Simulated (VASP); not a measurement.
# Ca2AsI (R-3m) in VASP: single point with LDA

Aim: the single point of Ca2AsI with LDA.

Program: VASP 6.6.1. These are calculated values, not measurements. Logs are shortened: lines on timing, memory, paths and dates and some standing lists are left out, and cuts for length are marked.

## (1) The cell of the first run

Symmetry: R-3m, No. 166, trigonal system. The conventional cell has a = 4.267 Å, b = 4.267 Å, c = 21.612 Å, α = 90.00°, β = 90.00°, γ = 120.00°. Ca (site symmetry 3m) has 3 As at 2.85 Å and 3 I at 3.29 Å and 3 Ca at 3.77 Å within 3.8 Å. As (site symmetry -3m) has 6 Ca at 2.85 Å within 3.8 Å. I (site symmetry -3m) has 6 Ca at 3.29 Å and 6 I at 4.27 Å and 6 As at 4.36 Å within 4.4 Å.

## (2) Single point, LDA

File INCAR:

```
PREC = Accurate
ENCUT = 500
EDIFF = 1E-6
ISMEAR = 0
SIGMA = 0.02
LREAL = F
LASPH = T
NELM = 120
ALGO = Normal
ISIF = 2
LWAVE = F
LCHARG = T
LELF = T
LVHAR = T
NBANDS = 24
GGA_COMPAT = F
```

File KPOINTS:

```
regular mesh
0
Gamma
  6 6 6
```

File POSCAR:

```
Ca2AsI
1.0
    2.1336696728      1.2318747600      7.2040734815
   -2.1336696728      1.2318747600      7.2040734815
    0.0000000000     -2.4637495200      7.2040734815
Ca As I
2 1 1
Direct
    0.2326379215      0.2326379215      0.2326379215
    0.7673620785      0.7673620785      0.7673620785
    0.5000000000      0.5000000000      0.5000000000
    0.0000000000      0.0000000000      0.0000000000
```

Potentials or basis: VASP PAW LDA potentials, release 64 (Ca_sv, As, I).

Command:

```bash
$ cat potpaw_LDA.64/Ca_sv/POTCAR potpaw_LDA.64/As/POTCAR potpaw_LDA.64/I/POTCAR > POTCAR
$ mpirun -np 1 vasp_std > vasp.out
```

OUTCAR:

```text
PREC = Accurate
   ENCUT = 500
   EDIFF = 1E-6
   ISMEAR = 0
   LREAL = F
   LASPH = T
   NELM = 120
   ISIF = 2

 ion  position               nearest neighbor table
   1  0.233  0.233  0.233-   3 2.85   3 2.85   3 2.85   4 3.29   4 3.29   4 3.29
   2  0.767  0.767  0.767-   3 2.85   3 2.85   3 2.85   4 3.29   4 3.29   4 3.29
   3  0.500  0.500  0.500-   1 2.85   1 2.85   2 2.85   2 2.85   1 2.85   2 2.85
   4  0.000  0.000  0.000-   2 3.29   2 3.29   1 3.29   1 3.29   2 3.29   1 3.29

  LATTYP: Found a trigonal (rhomboedric) cell.
 ALAT       =     7.6137202749
 COS(alpha) =     0.8429309813

  Lattice vectors:

 A1 = (   2.1336696728,   1.2318747600,   7.2040734815)
 A2 = (  -2.1336696728,   1.2318747600,   7.2040734815)
 A3 = (   0.0000000000,  -2.4637495200,   7.2040734815)

Analysis of symmetry for initial positions (statically):
=====================================================================
 Subroutine PRICEL returns:
 Original cell was already a primitive cell.

 Routine SETGRP: Setting up the symmetry group for a
 trigonal (rhombohedral) supercell.

 Subroutine GETGRP returns: Found 12 space group operations
 (whereof 12 operations were pure point group operations)
 out of a pool of 12 trial point group operations.

The static configuration has the point symmetry D_3d.

Analysis of symmetry for dynamics (positions and initial velocities):
=====================================================================
 Subroutine PRICEL returns:
 Original cell was already a primitive cell.

 Routine SETGRP: Setting up the symmetry group for a
 trigonal (rhombohedral) supercell.

 Subroutine GETGRP returns: Found 12 space group operations
 (whereof 12 operations were pure point group operations)
 out of a pool of 12 trial point group operations.

The dynamic configuration has the point symmetry D_3d.

 Subroutine INISYM returns: Found 12 space group operations
 (whereof 12 operations are pure point group operations),
 and found     1 'primitive' translations

----------------------------------------------------------------------------------------

                                     Primitive cell

  volume of cell :     113.6117

  direct lattice vectors                    reciprocal lattice vectors
     2.133669673  1.231874760  7.204073482     0.234338054  0.135295139  0.046270118
    -2.133669673  1.231874760  7.204073482    -0.234338054  0.135295139  0.046270118
     0.000000000 -2.463749520  7.204073482     0.000000000 -0.270590278  0.046270118

  length of vectors
     7.613720275  7.613720275  7.613720275     0.274517799  0.274517799  0.274517799

  position of ions in fractional coordinates (direct lattice)
     0.232637922  0.232637922  0.232637922
     0.767362078  0.767362078  0.767362078
     0.500000000  0.500000000  0.500000000
     0.000000000  0.000000000  0.000000000

  ion indices of the primitive-cell ions
   primitive index   ion index
                 1           1
                 2           2
                 3           3
                 4           4

----------------------------------------------------------------------------------------

 KPOINTS: regular mesh

Automatic generation of k-mesh.
 Grid dimensions read from file:
 generate k-points for:    6    6    6

 Generating k-lattice:

  Cartesian coordinates                     Fractional coordinates (reciprocal lattice)
     0.039056342  0.022549190  0.007711686     0.166666667  0.000000000  0.000000000
    -0.039056342  0.022549190  0.007711686     0.000000000  0.166666667  0.000000000
     0.000000000 -0.045098380  0.007711686     0.000000000  0.000000000  0.166666667

  Length of vectors
     0.045752967  0.045752967  0.045752967

  Shift w.r.t. Gamma in fractional coordinates (k-lattice)
     0.000000000  0.000000000  0.000000000

 Subroutine IBZKPT returns following result:
 ===========================================

 Found     32 irreducible k-points:

 Following reciprocal coordinates:
            Coordinates               Weight
  0.000000  0.000000  0.000000      1.000000
  0.166667  0.000000  0.000000      6.000000
  0.333333  0.000000 -0.000000      6.000000
  0.500000  0.000000  0.000000      3.000000
  0.166667  0.166667  0.000000      6.000000
  0.333333  0.166667  0.000000     12.000000
[... 16 lines left out ...]
  0.500000  0.500000  0.166667      6.000000
 -0.333333  0.500000  0.166667     12.000000
 [... further k-points ...]
   k-points           NKPTS =     32   k-points in BZ     NKDIM =     32   number of bands    NBANDS=     24
   number of dos      NEDOS =    301   number of ions     NIONS =      4
   total plane-waves  NPLWV = 175616
   dimension x,y,z NGX =    56 NGY =   56 NGZ =   56
   dimension x,y,z NGXF=   112 NGYF=  112 NGZF=  112
   ions per type =               2   1   1
   NGX,Y,Z   is equivalent  to a cutoff of  12.23, 12.23, 12.23 a.u.
   NGXF,Y,Z  is equivalent  to a cutoff of  24.46, 24.46, 24.46 a.u.
 SYSTEM =  unknown system
   PREC   = accura    normal or accurate (medium, high low for compatibility)
   ISTART =      0    job   : 0-new  1-cont  2-samecut
   ICHARG =      2    charge: 1-file 2-atom 10-const
   ISPIN  =      1    spin polarized calculation?
   LNONCOLLINEAR =      F non collinear calculations
   LSORBIT =      F    spin-orbit coupling
   LASPH  =      T    aspherical Exc in radial PAW
   ENCUT  =  500.0 eV  36.75 Ry    6.06 a.u.  13.88 13.88 13.88*2*pi/ulx,y,z
   NELM   =    120;   NELMIN=  2; NELMDL= -5     # of ELM steps
   EDIFF  = 0.1E-05   stopping-criterion for ELM
   LREAL  =      F    real-space projection
   EDIFFG = 0.1E-04   stopping-criterion for IOM
   NSW    =      0    number of steps for IOM
   IBRION =     -1    ionic relax: 0-MD 1-quasi-New 2-CG
   NFREE  =      0    steps in history (QN), initial steepest desc. (CG)
   ISIF   =      2    stress and relaxation
   ISYM   =      2    0-nonsym 1-usesym 2-fastsym
   POTIM  = 0.5000    time-step for ionic-motion
   TEBEG  =    0.0;   TEEND  =   0.0 temperature during run
   PSTRESS=    0.0 pullay stress
   NELECT =      32.0000    total number of electrons
   NUPDOWN=      -1.0000    fix difference up-down
   EMIN   =  10.00;   EMAX   =-10.00  energy-range for DOS
   EFERMI =   0.00;   METHOD = LEGACY
   ISMEAR =     0;   SIGMA  =   0.02  broadening in eV -4-tet -1-fermi 0-gaus
   EFERMI_NEDOS =   21; number of points for ismear=-14 and -15
   IALGO  =     38    algorithm
   IMIX   =      4    mixing-type and parameters
     AMIX     =   0.40;   BMIX     =  1.00
     AMIX_MAG =   1.60;   BMIX_MAG =  1.00
  volume/ion in A,a.u.               =      28.40       191.67
  Fermi-wavevector in a.u.,A,eV,Ry     =   1.073125  2.027913 15.668442  1.151598
  Thomas-Fermi vector in A             =   2.208916
   LORBIT       =      0    0 simple, 1 ext, 2 COOP (PROOUT), +10 PAW based schemes
   GGA     = CA    functional components
   LHFCALC =     F    Hartree Fock is set to
   AEXX    =    0.0000 exact exchange contribution
   IVDW    =     0    specifies the selected vdW correction
   LEPSILON=     F    determine dielectric tensor
   LRPA    =     F    only Hartree local field effects (RPA)
 non-spin polarized calculation
 Gauss-broadening in eV      SIGMA  =   0.02
  energy-cutoff  :      500.00
  volume of cell :      113.61
 maximum number of plane-waves:      2912
   NGX = 27   NGY = 27   NGZ = 27

 number of electron      32.0000001 magnetization

 Free energy of the ion-electron system (eV)
  ---------------------------------------------------
  ext. energy  EPLUGINS =         0.00000000
  ---------------------------------------------------
  free energy    TOTEN  =       -17.72436796 eV

  energy without entropy =      -17.72436796  energy(sigma->0) =      -17.72436796

 E-fermi :   3.8430     XC(G=0):  -9.3495

 val. band max:        3.7318504405   @ k =   0.0000   0.0000   0.0000
 cond. band min:       4.9332814049   @ k =   0.5000   0.5000   0.0000
 fundamental gap:      1.2014309644
 Fermi energy:         3.8429610945

 k-point     1 :       0.0000    0.0000    0.0000
  band No.  band energies     occupation
      1     -36.0123      2.00000
      2     -35.9984      2.00000
      3     -17.4742      2.00000
      4     -17.3423      2.00000
      5     -17.3227      2.00000
      6     -17.3227      2.00000
[... 16 lines left out ...]
     23       7.6947      0.00000
     24       8.2870      0.00000

 k-point     2 :       0.1667    0.0000    0.0000
  band No.  band energies     occupation
      1     -36.0105      2.00000
      2     -35.9982      2.00000
      3     -17.4636      2.00000
      4     -17.3599      2.00000
      5     -17.3302      2.00000
      6     -17.3285      2.00000
[... 16 lines left out ...]
     23       8.0441      0.00000
     24       8.5207      0.00000

 k-point     3 :       0.3333    0.0000   -0.0000
  band No.  band energies     occupation
      1     -36.0064      2.00000
      2     -35.9984      2.00000
      3     -17.4425      2.00000
      4     -17.3981      2.00000
      5     -17.3480      2.00000
      6     -17.3430      2.00000
[... 16 lines left out ...]
     23       8.5279      0.00000
     24       8.8803      0.00000
[... 514 lines left out ...]
 k-point    23 :       0.5000    0.5000    0.1667
  band No.  band energies     occupation
      1     -36.0063      2.00000
      2     -35.9985      2.00000
      3     -17.4415      2.00000
      4     -17.4099      2.00000
      5     -17.3448      2.00000
      6     -17.3401      2.00000
[... 16 lines left out ...]
     23       8.4661      0.00000
     24       8.7387      0.00000

 k-point    24 :      -0.3333    0.5000    0.1667
  band No.  band energies     occupation
      1     -36.0037      2.00000
      2     -35.9992      2.00000
      3     -17.4327      2.00000
      4     -17.4179      2.00000
      5     -17.3724      2.00000
      6     -17.3359      2.00000
[... 16 lines left out ...]
     23       8.6217      0.00000
     24       8.7744      0.00000

 [... further k-points ...]

------------------------ aborting loop because EDIFF is reached ----------------------------------------

  FORCE on cell =-STRESS in cart. coord.  units (eV):
  Direction    XX          YY          ZZ          XY          YZ          ZX
  --------------------------------------------------------------------------------------
  -------------------------------------------------------------------------------------
  Total        0.1657892      0.1657892      0.1310904      0.0000000     -0.0000000      0.0000000
  in kB        2.3379951      2.3379951      1.8486654      0.0000000     -0.0000000      0.0000000
  external PRESSURE =       2.1748852 kB  Pullay stress =       0.0000000 kB

 VOLUME and BASIS-vectors are now :
 -----------------------------------------------------------------------------
  energy-cutoff  :      500.00
  volume of cell :      113.61
      direct lattice vectors                 reciprocal lattice vectors
     2.133669673  1.231874760  7.204073482     0.234338054  0.135295139  0.046270118
    -2.133669673  1.231874760  7.204073482    -0.234338054  0.135295139  0.046270118
     0.000000000 -2.463749520  7.204073482     0.000000000 -0.270590278  0.046270118

 POSITION                                       TOTAL-FORCE (eV/Angst)
 -----------------------------------------------------------------------------------
      0.00000      0.00000      5.02782         0.000000      0.000000      0.025813
      0.00000      0.00000     16.58440         0.000000     -0.000000     -0.025813
      0.00000      0.00000     10.80611         0.000000      0.000000      0.000000
      0.00000      0.00000      0.00000         0.000000     -0.000000     -0.000000
 -----------------------------------------------------------------------------------
    total drift:                               -0.000000     -0.000000      0.000000

  FREE ENERGIE OF THE ION-ELECTRON SYSTEM (eV)
  ---------------------------------------------------
  free  energy   TOTEN  =       -17.7243679555 eV

  energy  without entropy=      -17.7243679555  energy(sigma->0) =      -17.72436796
```

Run time: 5.4 min. Hardware: 1 thread of Intel Xeon (Emerald Rapids), shared host; peak memory 0.37 GiB.

What came out:

* Free energy: -17.7244 eV
* Pressure: 0.2 GPa
* Largest force: 0.026 eV/Å
* Band gap on the k mesh: 1.20 eV (least direct gap 1.53 eV)

Forces in eV/Å, atoms in the order of the input:
```
Ca   0.000  0.000  0.026
Ca   0.000  0.000 -0.026
As   0.000  0.000  0.000
I    0.000  0.000  0.000
```

Levels at points of the mesh, in eV from the valence-band top:
| k point | band 14 | band 15 | band 16 | band 17 | band 18 | band 19 |
| --- | --- | --- | --- | --- | --- | --- |
| (0.00, 0.00, 0.00) | -0.54 | 0.00 | 0.00 | 2.26 | 2.83 | 2.83 |
| (0.50, 0.00, 0.00) | -2.19 | -0.89 | -0.34 | 2.03 | 2.74 | 3.68 |
| (0.50, 0.50, 0.00) | -1.67 | -0.51 | -0.33 | 1.20 | 2.77 | 2.98 |
| (0.50, 0.50, 0.50) | -1.79 | -0.23 | -0.23 | 2.27 | 3.20 | 3.20 |

Caveat: spin-orbit coupling is left out, which moves the levels of the heavy elements.
